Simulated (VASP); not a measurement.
Wanted: the native input for a VASP 6.6.1 run.

| Quantity | Value |
| --- | --- |
| Task | single point |
| Functional | PBEsol |
| Potentials or basis | VASP PAW PBE potentials, release 64 (Se) |
| Cutoff | 500 eV |
| k mesh | 20 × 20 × 20 |
| Occupations | gaussian, width 0.1 eV |
| Spin | no spin polarisation |
| Dipole correction | no |
| Further INCAR settings | ALGO = Normal; EDIFF = 1e-06; NBANDS = 9 |

The structure of Se lies in POSCAR:

```
Se
1.0
   -1.4132361948      1.4132361948      1.4132361948
    1.4132361948     -1.4132361948      1.4132361948
    1.4132361948      1.4132361948     -1.4132361948
Se
1
Direct
    0.0000000000      0.0000000000      0.0000000000
```

This isn't the form of Se at room conditions, which is trigonal, of chains.

These files were run (other wordings do the same):

INCAR

```
SYSTEM = Se
  ALGO = Normal
  EDIFF = 1E-6
  ENCUT = 500
  GGA = PS
  GGA_COMPAT = .False.
  ISIF = 2
  ISMEAR = 0
  LASPH = .True.
  LCHARG = .False.
  LREAL = .False.
  LWAVE = .False.
  NBANDS = 9
  NELM = 120
  PREC = Accurate
  SIGMA = 0.1
```

KPOINTS

```
k-points
0
Gamma
  20 20 20
  0 0 0
```

Potentials or basis: VASP PAW PBE potentials, release 64 (Se).

Launch:

```sh
$ cat potpaw_PBE.64/Se/POTCAR > POTCAR
$ mpirun -np 1 vasp_std > vasp.out
```

It gave:

* Pressure: 150.6 GPa
* Band gap on the k mesh: zero (bands 3 and 4 overlap by 15.63 eV)

Caveat: the cell stands under pressure; the PAW data sets were made with another functional, which shifts forces and pressure a little.

Run time: 24 s on 1 thread of Intel Xeon 8481C (shared host), peak memory 0.14 GiB.
